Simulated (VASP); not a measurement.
Set up this calculation in VASP 6.6.1, as the native input.

```
Task                   : single point
Functional             : PBE
Potentials or basis    : VASP PAW PBE potentials, release 64 (P)
Cutoff                 : 520 eV
k mesh                 : 7 × 7 × 5
Occupations            : fermi-dirac, width 0.05 eV
Spin                   : no spin polarisation
Dipole correction      : no
Further INCAR settings : ALGO = Normal; EDIFF = 1e-06; NBANDS = 18
```

The structure of P lies in POSCAR:

```
P
1.0
    1.6812060571     -5.3147281097      0.0000000000
    1.6812060571      5.3147281097      0.0000000000
    0.0000000000      0.0000000000      4.4400589109
P
4
Direct
    0.8997248184      0.1002751816      0.0827534390
    0.6002751816      0.3997248184      0.5827534390
    0.1002751816      0.8997248184      0.9172465610
    0.3997248184      0.6002751816      0.4172465610
```

One way to write it, as run:

INCAR

```
SYSTEM = P
  PREC = Accurate
  ENCUT = 520
  EDIFF = 1E-6
  ISMEAR = -1
  SIGMA = 0.05
  LREAL = .False.
  LASPH = .True.
  NELM = 80
  ALGO = Normal
  ISIF = 2
  LWAVE = .False.
  LCHARG = .True.
  GGA = PE
  LELF = .True.
  LVHAR = .True.
  NBANDS = 18
```

KPOINTS

```
Automatic mesh
0
Gamma
  7 7 5
  0 0 0
```

Potentials or basis: VASP PAW PBE potentials, release 64 (P).

Launch:

```bash
$ cat potpaw_PBE.64/P/POTCAR > POTCAR
$ mpirun -np 1 vasp_std > vasp.out
```

Results of the run:

```
Pressure               : -0.3 GPa
Largest force          : 0.051 eV/Å
Band gap on the k mesh : 0.17 eV (least direct gap 0.20 eV)
```

Run time: 58 s on 1 thread of Intel Xeon 8481C (shared host), peak memory 0.24 GiB.
